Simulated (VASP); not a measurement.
# Li4Nb4O11 (a cell with a defect) in VASP: a series of runs

The runs below take Li4Nb4O11 (a cell with a defect) through single point, with PBEsol.

Program: VASP 6.6.1. These are calculated values, not measurements. Logs are shortened: lines on timing, memory, paths and dates and some standing lists are left out, and cuts for length are marked.

**1. The cell of the first run**

The cell holds a defect, 19 atoms: a = 5.195 Å, b = 5.598 Å, c = 7.637 Å, α = 95.84°, β = 90.00°, γ = 90.00°.

**2. Single point, PBEsol**

INCAR

```
ALGO = Normal
EDIFF = 1E-7
ENCUT = 520
GGA = PS
ISIF = 2
ISMEAR = 0
LASPH = T
LCHARG = F
LREAL = Auto
LWAVE = F
NBANDS = 80
NELECT = 128.0
NELM = 100
PREC = Accurate
SIGMA = 0.05
```

KPOINTS

```
k-points
0
Gamma
  4 4 4
```

POSCAR

```
Li4Nb4O11
1.0
    5.1950821957      0.0000000000      0.0000000000
    0.0000000000      2.9993821042     -4.7271664166
    0.0000000000      5.9987642083      4.7271664167
Li Nb O
4 4 11
Direct
    0.0000000000      0.2865432153      0.3567283924
    0.5000000000      0.7865432153      0.8567283924
    0.0000000000      0.7134567847      0.6432716076
    0.5000000000      0.2134567847      0.1432716076
    0.0000000000      0.7111568631      0.1444215685
    0.5000000000      0.2111568631      0.6444215685
    0.0000000000      0.2888431369      0.8555784315
    0.5000000000      0.7888431369      0.3555784315
    0.8020967884      0.0253128181      0.7589912829
    0.3020967884      0.5253128181      0.2589912829
    0.3273039138      0.1547135204      0.8883919851
    0.3705992977      0.8526167320      0.5862951967
    0.8705992977      0.3526167320      0.0862951967
    0.1979032116      0.9746871819      0.2410087171
    0.6979032116      0.4746871819      0.7410087171
    0.1726960862      0.3452864796      0.6116080149
    0.6434608546      0.8003107335      0.0997760139
    0.6294007023      0.1473832680      0.4137048033
    0.1294007023      0.6473832680      0.9137048033
```

Potentials or basis: VASP PAW PBE potentials, release 64 (Li_sv, Nb_sv, O).

Launch:

```sh
cat potpaw_PBE.64/Li_sv/POTCAR potpaw_PBE.64/Nb_sv/POTCAR potpaw_PBE.64/O/POTCAR > POTCAR
mpirun -np 1 vasp_std > vasp.out
```

OUTCAR:

```text
EDIFF = 1E-7
   ENCUT = 520
   GGA = PS
   ISIF = 2
   ISMEAR = 0
   LASPH = T
   LREAL = Auto
   NELECT = 128.0
   NELM = 100
   PREC = Accurate

 ion  position               nearest neighbor table
   1  0.000  0.287  0.357-  18 2.14  16 2.14  14 2.14  10 2.24  13 2.24
   2  0.500  0.787  0.857-  17 1.99  19 2.14  15 2.14   9 2.24  11 2.24  12 2.24
   3  0.000  0.713  0.643-  12 2.14   9 2.14  15 2.24  16 2.24  19 2.24
   4  0.500  0.213  0.143-  13 2.14  11 2.14  10 2.14  14 2.24  18 2.24
   5  0.000  0.711  0.144-  14 1.89  19 1.89  17 1.96  10 2.12  13 2.12
   6  0.500  0.211  0.644-  16 1.89  15 1.89  18 1.89  11 2.12   9 2.12  12 2.12
   7  0.000  0.289  0.856-  11 1.89   9 1.89  13 1.89  16 2.12  15 2.12  19 2.12
   8  0.500  0.789  0.356-  10 1.89  12 1.89  17 2.10  14 2.12  18 2.12
   9  0.802  0.025  0.759-   7 1.89   6 2.12   3 2.14   2 2.24
  10  0.302  0.525  0.259-   8 1.89   5 2.12   4 2.14   1 2.24
  11  0.327  0.155  0.888-   7 1.89   6 2.12   4 2.14   2 2.24
  12  0.371  0.853  0.586-   8 1.89   6 2.12   3 2.14   2 2.24
  13  0.871  0.353  0.086-   7 1.89   5 2.12   4 2.14   1 2.24
  14  0.198  0.975  0.241-   5 1.89   8 2.12   1 2.14   4 2.24
  15  0.698  0.475  0.741-   6 1.89   7 2.12   2 2.14   3 2.24
  16  0.173  0.345  0.612-   6 1.89   7 2.12   1 2.14   3 2.24
  17  0.643  0.800  0.100-   5 1.96   2 1.99   8 2.10
  18  0.629  0.147  0.414-   6 1.89   8 2.12   1 2.14   4 2.24
  19  0.129  0.647  0.914-   5 1.89   7 2.12   2 2.14   3 2.24

  LATTYP: Found a simple monoclinic cell.
 ALAT       =     5.5984279344
 B/A-ratio  =     0.9279537500
 C/A-ratio  =     1.3642207161
 COS(beta)  =    -0.1018177164

  Lattice vectors:

 A1 = (   0.0000000000,   2.9993821042,  -4.7271664166)
 A2 = (  -5.1950821957,   0.0000000000,   0.0000000000)
 A3 = (   0.0000000000,   5.9987642083,   4.7271664167)

Analysis of symmetry for initial positions (statically):
=====================================================================
 Subroutine PRICEL returns:
 Original cell was already a primitive cell.

 Routine SETGRP: Setting up the symmetry group for a
 simple monoclinic supercell.

 Subroutine GETGRP returns: Found  1 space group operations
 (whereof  1 operations were pure point group operations)
 out of a pool of  4 trial point group operations.

The static configuration has the point symmetry C_1 .

Analysis of symmetry for dynamics (positions and initial velocities):
=====================================================================
 Subroutine PRICEL returns:
 Original cell was already a primitive cell.

 Routine SETGRP: Setting up the symmetry group for a
 simple monoclinic supercell.

 Subroutine GETGRP returns: Found  1 space group operations
 (whereof  1 operations were pure point group operations)
 out of a pool of  4 trial point group operations.

The dynamic configuration has the point symmetry C_1 .

 Subroutine INISYM returns: Found  1 space group operations
 (whereof  1 operations are pure point group operations),
 and found     1 'primitive' translations

----------------------------------------------------------------------------------------

                                     Primitive cell

  volume of cell :     220.9766

  direct lattice vectors                    reciprocal lattice vectors
     5.195082196  0.000000000  0.000000000     0.192489736  0.000000000  0.000000000
     0.000000000  2.999382104 -4.727166417     0.000000000  0.111134001 -0.141028813
     0.000000000  5.998764208  4.727166417     0.000000000  0.111134001  0.070514406

  length of vectors
     5.195082196  5.598427934  7.637491365     0.192489736  0.179554705  0.131617049

  position of ions in fractional coordinates (direct lattice)
     0.000000000  0.286543215  0.356728392
     0.500000000  0.786543215  0.856728392
     0.000000000  0.713456785  0.643271608
     0.500000000  0.213456785  0.143271608
     0.000000000  0.711156863  0.144421569
     0.500000000  0.211156863  0.644421569
[... 11 lines left out ...]
     0.629400702  0.147383268  0.413704803
     0.129400702  0.647383268  0.913704803

  ion indices of the primitive-cell ions
   primitive index   ion index
                 1           1
                 2           2
                 3           3
                 4           4
                 5           5
                 6           6
[... 11 lines left out ...]
                18          18
                19          19

----------------------------------------------------------------------------------------

 KPOINTS: k-points

Automatic generation of k-mesh.
 Grid dimensions read from file:
 generate k-points for:    4    4    4

 Generating k-lattice:

  Cartesian coordinates                     Fractional coordinates (reciprocal lattice)
     0.048122434  0.000000000  0.000000000     0.250000000  0.000000000  0.000000000
     0.000000000  0.027783500 -0.035257203     0.000000000  0.250000000  0.000000000
     0.000000000  0.027783500  0.017628602     0.000000000  0.000000000  0.250000000

  Length of vectors
     0.048122434  0.044888676  0.032904262

  Shift w.r.t. Gamma in fractional coordinates (k-lattice)
     0.000000000  0.000000000  0.000000000

 Subroutine IBZKPT returns following result:
 ===========================================

 Found     36 irreducible k-points:

 Following reciprocal coordinates:
            Coordinates               Weight
  0.000000  0.000000  0.000000      1.000000
  0.250000  0.000000  0.000000      2.000000
  0.500000  0.000000  0.000000      1.000000
  0.000000  0.250000  0.000000      2.000000
  0.250000  0.250000  0.000000      2.000000
  0.250000 -0.250000 -0.000000      2.000000
[... 16 lines left out ...]
  0.000000 -0.250000  0.250000      2.000000
  0.250000 -0.250000  0.250000      2.000000
 [... further k-points ...]
   k-points           NKPTS =     36   k-points in BZ     NKDIM =     36   number of bands    NBANDS=     80
   number of dos      NEDOS =    301   number of ions     NIONS =     19
   total plane-waves  NPLWV = 100800
   dimension x,y,z NGX =    40 NGY =   42 NGZ =   60
   dimension x,y,z NGXF=    80 NGYF=   84 NGZF=  120
   ions per type =               4   4  11
   NGX,Y,Z   is equivalent  to a cutoff of  12.80, 12.47, 13.06 a.u.
   NGXF,Y,Z  is equivalent  to a cutoff of  25.60, 24.94, 26.12 a.u.
 SYSTEM =  unknown system
   PREC   = accura    normal or accurate (medium, high low for compatibility)
   ISTART =      0    job   : 0-new  1-cont  2-samecut
   ICHARG =      2    charge: 1-file 2-atom 10-const
   ISPIN  =      1    spin polarized calculation?
   LNONCOLLINEAR =      F non collinear calculations
   LSORBIT =      F    spin-orbit coupling
   LASPH  =      T    aspherical Exc in radial PAW
   ENCUT  =  520.0 eV  38.22 Ry    6.18 a.u.   9.66 10.41 14.20*2*pi/ulx,y,z
   NELM   =    100;   NELMIN=  2; NELMDL= -5     # of ELM steps
   EDIFF  = 0.1E-06   stopping-criterion for ELM
   LREAL  =      T    real-space projection
   EDIFFG = 0.1E-05   stopping-criterion for IOM
   NSW    =      0    number of steps for IOM
   IBRION =     -1    ionic relax: 0-MD 1-quasi-New 2-CG
   NFREE  =      0    steps in history (QN), initial steepest desc. (CG)
   ISIF   =      2    stress and relaxation
   ISYM   =      2    0-nonsym 1-usesym 2-fastsym
   POTIM  = 0.5000    time-step for ionic-motion
   TEBEG  =    0.0;   TEEND  =   0.0 temperature during run
   PSTRESS=    0.0 pullay stress
   NELECT =     128.0000    total number of electrons
   NUPDOWN=      -1.0000    fix difference up-down
   EMIN   =  10.00;   EMAX   =-10.00  energy-range for DOS
   EFERMI =   0.00;   METHOD = LEGACY
   ISMEAR =     0;   SIGMA  =   0.05  broadening in eV -4-tet -1-fermi 0-gaus
   EFERMI_NEDOS =   21; number of points for ismear=-14 and -15
   IALGO  =     38    algorithm
   IMIX   =      4    mixing-type and parameters
     AMIX     =   0.40;   BMIX     =  1.00
     AMIX_MAG =   1.60;   BMIX_MAG =  1.00
  volume/ion in A,a.u.               =      11.63        78.49
  Fermi-wavevector in a.u.,A,eV,Ry     =   1.364675  2.578863 25.338660  1.862339
  Thomas-Fermi vector in A             =   2.490970
   LORBIT       =      0    0 simple, 1 ext, 2 COOP (PROOUT), +10 PAW based schemes
   GGA     = PS    functional components
   LHFCALC =     F    Hartree Fock is set to
   AEXX    =    0.0000 exact exchange contribution
   IVDW    =     0    specifies the selected vdW correction
   LEPSILON=     F    determine dielectric tensor
   LRPA    =     F    only Hartree local field effects (RPA)
 non-spin polarized calculation
 Gauss-broadening in eV      SIGMA  =   0.05
  energy-cutoff  :      520.00
  volume of cell :      220.98
 maximum number of plane-waves:      5983
 NGX is ok and might be reduce to    40

 number of electron     127.9999977 magnetization

 Free energy of the ion-electron system (eV)
  ---------------------------------------------------
  ext. energy  EPLUGINS =         0.00000000
  ---------------------------------------------------
  free energy    TOTEN  =      -164.83834126 eV

  energy without entropy =     -164.83834126  energy(sigma->0) =     -164.83834126

 E-fermi :   3.4514     XC(G=0): -10.3789

 val. band max:        3.0756208738   @ k =   0.0000   0.0000   0.0000
 cond. band min:       4.3220793808   @ k =   0.0000   0.5000   0.5000
 fundamental gap:      1.2464585071
 Fermi energy:         3.4514379385

 k-point     1 :       0.0000    0.0000    0.0000
  band No.  band energies     occupation
      1     -52.1143      2.00000
      2     -51.6060      2.00000
      3     -50.7518      2.00000
      4     -50.6208      2.00000
      5     -39.1995      2.00000
      6     -39.1543      2.00000
[... 68 lines left out ...]
     75       8.1033      0.00000
     76       8.2303      0.00000

 k-point     2 :       0.2500    0.0000    0.0000
  band No.  band energies     occupation
      1     -52.1136      2.00000
      2     -51.6068      2.00000
      3     -50.7485      2.00000
      4     -50.6241      2.00000
      5     -39.1994      2.00000
      6     -39.1542      2.00000
[... 1730 lines left out ...]
 k-point    24 :       0.2500   -0.2500    0.2500
  band No.  band energies     occupation
      1     -52.1136      2.00000
      2     -51.6068      2.00000
      3     -50.7485      2.00000
      4     -50.6241      2.00000
      5     -39.1994      2.00000
      6     -39.1542      2.00000
[... 68 lines left out ...]
     75       8.1806      0.00000
     76       8.2898      0.00000

 [... further k-points ...]

 [bands above 76 left out]

------------------------ aborting loop because EDIFF is reached ----------------------------------------

  FORCE on cell =-STRESS in cart. coord.  units (eV):
  Direction    XX          YY          ZZ          XY          YZ          ZX
  --------------------------------------------------------------------------------------
  -------------------------------------------------------------------------------------
  Total      -21.8367314    -24.4902814    -22.8690244     -0.8330976     -0.7285343     -2.5279479
  in kB     -158.3258577   -177.5652561   -165.8104334     -6.0403223     -5.2821923    -18.3287287
  external PRESSURE =    -167.2338491 kB  Pullay stress =       0.0000000 kB

 VOLUME and BASIS-vectors are now :
 -----------------------------------------------------------------------------
  energy-cutoff  :      520.00
  volume of cell :      220.98
      direct lattice vectors                 reciprocal lattice vectors
     5.195082196  0.000000000  0.000000000     0.192489736  0.000000000  0.000000000
     0.000000000  2.999382104 -4.727166417     0.000000000  0.111134001 -0.141028813
     0.000000000  5.998764208  4.727166417     0.000000000  0.111134001  0.070514406

 POSITION                                       TOTAL-FORCE (eV/Angst)
 -----------------------------------------------------------------------------------
      0.00000      2.99938      0.33178         0.352979     -0.406407      0.672333
      2.59754      7.49846      0.33178         0.027875     -0.110915     -0.025526
      0.00000      5.99876     -0.33178         0.350780      0.933412      0.549552
      2.59754      1.49969     -0.33178        -0.016007     -0.286560     -0.245927
      0.00000      2.99938     -2.67905         0.899331     -5.372343     -1.977651
      2.59754      4.49907      2.04811        -0.146898      2.087004      0.518133
[... 11 lines left out ...]
      3.26979      2.92378      1.25895         0.562778     -1.913544      0.178084
      0.67225      7.42285      1.25895        -0.601410      2.132960      0.264006
 -----------------------------------------------------------------------------------
    total drift:                                0.002540     -0.000121     -0.001671

  FREE ENERGIE OF THE ION-ELECTRON SYSTEM (eV)
  ---------------------------------------------------
  free  energy   TOTEN  =      -164.8383412580 eV

  energy  without entropy=     -164.8383412580  energy(sigma->0) =     -164.83834126
```

It took 28 min on 1 thread of Intel Xeon 8481C, shared host; peak memory 0.55 GiB.

What came out:

```
Free energy   : -164.8383 eV
Largest force : 5.795 eV/Å
```

Forces in eV/Å, atoms in the order of the input:
```
Li   0.353 -0.406  0.672
Li   0.028 -0.111 -0.026
Li   0.351  0.933  0.550
Li  -0.016 -0.287 -0.246
Nb   0.899 -5.372 -1.978
Nb  -0.147  2.087  0.518
Nb   0.055 -1.115  0.328
Nb  -3.935  0.733 -2.110
O   -0.040 -0.243 -0.017
O   -0.702  1.125 -0.116
O   -0.055 -0.143 -0.210
O    0.509 -1.686 -0.172
O    0.075  1.936  0.364
O    0.715  0.660  1.348
O    0.079 -0.413 -0.487
O   -0.221  0.035 -0.319
O    2.091  2.048  1.458
O    0.563 -1.914  0.178
O   -0.601  2.133  0.264
```

Levels at points of the mesh, in eV from the Fermi level:
```tsv
k point	band 60	band 61	band 62	band 63	band 64	band 65	band 66	band 67	band 68	band 69
(0.00, 0.00, 0.00)	-0.98	-0.89	-0.79	-0.69	-0.38	0.89	2.05	2.64	3.03	3.28
(0.50, 0.00, 0.00)	-1.08	-0.96	-0.74	-0.52	-0.50	0.98	2.14	2.48	2.92	3.14
(0.00, 0.50, 0.00)	-1.01	-0.97	-0.87	-0.61	-0.49	0.95	2.20	2.70	3.06	3.36
(0.50, 0.50, 0.00)	-0.98	-0.84	-0.72	-0.59	-0.51	1.04	2.19	2.48	2.99	3.28
(0.00, 0.00, 0.50)	-1.09	-0.93	-0.81	-0.62	-0.39	0.96	2.01	2.61	3.01	3.36
(0.50, 0.00, 0.50)	-1.01	-0.92	-0.69	-0.48	-0.46	0.94	2.11	2.46	2.89	3.22
(0.00, 0.50, 0.50)	-1.00	-0.84	-0.71	-0.64	-0.50	0.87	2.20	2.68	2.99	3.26
(0.50, 0.50, 0.50)	-1.04	-0.97	-0.92	-0.58	-0.55	1.04	2.18	2.50	2.96	3.35
```

Caveat: the cell carries a net charge on a neutralising background, which shifts energy and pressure; the cell differs from its parent crystal (atoms taken out, atom 17 moved 0.000 of the way to it and -0.300 Å across, host rigid); the cell is charged against a uniform background, so pressure and absolute levels hang on convention; the cutoff is under 1.25 times the usual one of these potentials, so pressure, stress and relaxed cells hold a basis-set (Pulay) error; the PAW data sets were made with another functional, which shifts forces and pressure a little.

**3. Single point, PBEsol**

INCAR: that of step 2 with these lines changed.

```diff
@@ -12,3 +12,3 @@
 NELECT = 128.0
-NELM = 100
+NELM = 80
 PREC = Accurate
```

KPOINTS is that of step 2.

POSCAR: that of step 2 with these lines changed.

```diff
@@ -24,3 +24,3 @@
     0.1726960862      0.3452864796      0.6116080149
-    0.6434608546      0.8003107335      0.0997760139
+    0.6949916436      0.7367927662      0.1920281112
     0.6294007023      0.1473832680      0.4137048033
```

Potentials or basis: VASP PAW PBE potentials, release 64 (Li_sv, Nb_sv, O).

Launch:

```sh
cat potpaw_PBE.64/Li_sv/POTCAR potpaw_PBE.64/Nb_sv/POTCAR potpaw_PBE.64/O/POTCAR > POTCAR
mpirun -np 1 vasp_std > vasp.out
```

It took 32 min on 1 thread of Intel Xeon 8481C, shared host; peak memory 0.55 GiB.

The run converged. Its results:

| Property | Result |
| --- | --- |
| Free energy | -161.8079 eV |
| Largest force | 19.292 eV/Å |

Forces on the atoms (eV/Å):
```
Li    0.401  -0.297   0.652
Li   -0.340  -0.708  -0.445
Li    0.473   0.898   0.533
Li   -0.296   0.172  -0.609
Nb   16.533  -6.983  -0.366
Nb   -0.628   1.348   0.626
Nb    0.301  -1.135  -0.078
Nb  -14.601  12.179   3.267
O    -0.056  -0.037   0.342
O    -1.676   0.441  -0.156
O     0.134   0.049   0.110
O     0.548   0.229   0.809
O     0.054   1.112   0.680
O     1.071   0.420   0.791
O     0.122  -0.074  -0.428
O    -0.148   0.019  -0.201
O    -1.664  -7.178  -5.131
O     0.572  -1.880  -0.206
O    -0.801   1.427  -0.190
```

Levels at points of the mesh, in eV from the Fermi level:
```csv
k point,band 60,band 61,band 62,band 63,band 64,band 65,band 66,band 67,band 68,band 69
"(0.00, 0.00, 0.00)",-0.82,-0.73,-0.70,-0.59,-0.26,1.77,2.38,3.03,3.26,3.55
"(0.50, 0.00, 0.00)",-0.90,-0.79,-0.69,-0.42,-0.39,2.11,2.34,2.98,3.20,3.48
"(0.00, 0.50, 0.00)",-0.87,-0.80,-0.78,-0.42,-0.38,1.98,2.60,3.09,3.26,3.52
"(0.50, 0.50, 0.00)",-0.79,-0.68,-0.62,-0.45,-0.40,2.13,2.36,3.13,3.28,3.47
"(0.00, 0.00, 0.50)",-0.93,-0.78,-0.71,-0.47,-0.29,1.95,2.37,3.02,3.31,3.49
"(0.50, 0.00, 0.50)",-0.84,-0.77,-0.63,-0.42,-0.37,2.15,2.32,2.99,3.18,3.42
"(0.00, 0.50, 0.50)",-0.88,-0.66,-0.63,-0.44,-0.40,1.96,2.58,3.05,3.24,3.50
"(0.50, 0.50, 0.50)",-0.94,-0.84,-0.72,-0.47,-0.38,2.21,2.35,3.14,3.31,3.39
```

Caveat: the cell carries a net charge on a neutralising background, which shifts energy and pressure; the cell differs from its parent crystal (atoms taken out, atom 17 moved 0.333 of the way to it and -0.300 Å across, host rigid); the cell is charged against a uniform background, so pressure and absolute levels hang on convention; the cutoff is under 1.25 times the usual one of these potentials, so pressure, stress and relaxed cells hold a basis-set (Pulay) error; the PAW data sets were made with another functional, which shifts forces and pressure a little.

[end of part 1 of 2]
